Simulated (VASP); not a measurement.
Write the native input for VASP 6.6.1 that does the following.

- Task: single point
- Functional: PBE
- Potentials or basis: VASP PAW PBE potentials, release 64 (Y_sv, In_d, As)
- Cutoff: 400 eV
- k mesh: 4 × 4 × 2
- Occupations: gaussian, width 0.1 eV
- Spin: no spin polarisation
- Dipole correction: no
- Further INCAR settings: ALGO = Normal; EDIFF = 1e-06; NBANDS = 32

The structure of YIn2As2 lies in POSCAR:

```
YIn2As2
1.0
    2.0753140000      3.5013550000      0.0093380000
   -2.1212490000      3.5278770000     -0.0228430000
    0.0825270000     -2.3593640000      8.8315330000
Y In As
1 2 2
Direct
    0.5407318324      0.4092504365      0.4914965673
    0.7159238036      0.7511835201      0.1293346227
    0.2739223754      0.2198385317      0.8558814064
    0.1773069595      0.0269397436      0.2961368872
    0.8943357080      0.8257073031      0.6836959478
```

One way to write it, as run:

INCAR

```
PREC = Accurate
ENCUT = 400
EDIFF = 1E-6
ISMEAR = 0
SIGMA = 0.1
LREAL = False
LASPH = True
NELM = 120
ALGO = Normal
ISIF = 2
LWAVE = False
LCHARG = False
GGA = PE
NBANDS = 32
GGA_COMPAT = False
```

KPOINTS

```
regular mesh
0
Gamma
  4 4 2
```

Potentials or basis: VASP PAW PBE potentials, release 64 (Y_sv, In_d, As).

Command:

```bash
$ cat potpaw_PBE.64/Y_sv/POTCAR potpaw_PBE.64/In_d/POTCAR potpaw_PBE.64/As/POTCAR > POTCAR
$ mpirun -np 1 vasp_std > vasp.out
```

It gave:

```json
{
 "Pressure": "1.6 GPa",
 "Largest force": "1.309 eV/Å",
 "Band gap on the k mesh": "zero (an odd number of electrons rules out a gap without spin polarisation)"
}
```

Caveat: the k points lie up to 0.44 Å⁻¹ apart, too coarse for converged energies and pressures of a metal; spin-orbit coupling is left out, which moves the levels of the heavy elements; forces of over 1 eV/Å act on the atoms, so gaps and moduli don't describe the material at rest.

It took 98 s on 1 thread of Intel Xeon 8259CL, with other jobs on the host, peak memory 0.24 GiB.
